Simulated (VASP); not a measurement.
The system is As.

```
As
1.0
     1.82500   -5.50000    0.00000
     1.82500    5.50000    0.00000
     0.00000    0.00000    4.47000
As
4
Direct
  0.11000 0.89000 0.94000
  0.61000 0.39000 0.56000
  0.89000 0.11000 0.06000
  0.39000 0.61000 0.44000
```

Base run:

```yaml
Program: VASP 6.6.1
Functional: PBE
Potentials_or_basis: VASP PAW PBE potentials, release 64 (As)
Cutoff: 400 eV
k_mesh: 12 × 12 × 9
Occupations: fermi-dirac, width 0.05 eV
Spin: no spin polarisation
```

Its results: band gap on the k mesh zero (bands 10 and 11 overlap by 0.13 eV); pressure 3.3 GPa; largest force 0.159 eV/Å.

The run is repeated on the same cell with these changes: potentials or basis from VASP PAW PBE potentials, release 64 (As) to VASP PAW PBE potentials, release 64 (As_d); further incar settings from ALGO = Normal; EDIFF = 1e-08; NBANDS = 18 to ALGO = Normal; EDIFF = 1e-08; NBANDS = 38; valence electrons from 20 to 60. What comes out?

Band gap on the k mesh zero (bands 30 and 31 overlap by 0.12 eV); pressure 2.8 GPa; largest force 0.131 eV/Å.

Caveats: the cell stands under pressure (at least some runs).

Timing: of two timed runs behind this (inputs of 4 atoms), the shorter took 7.1 min of wall time and the longer 11 min, on one MPI rank of AMD EPYC 9755 or Intel Xeon Platinum 8488C (Sapphire Rapids). Launch command: `mpirun -np 1 vasp_std > vasp.out`. The hosts were shared with other jobs.
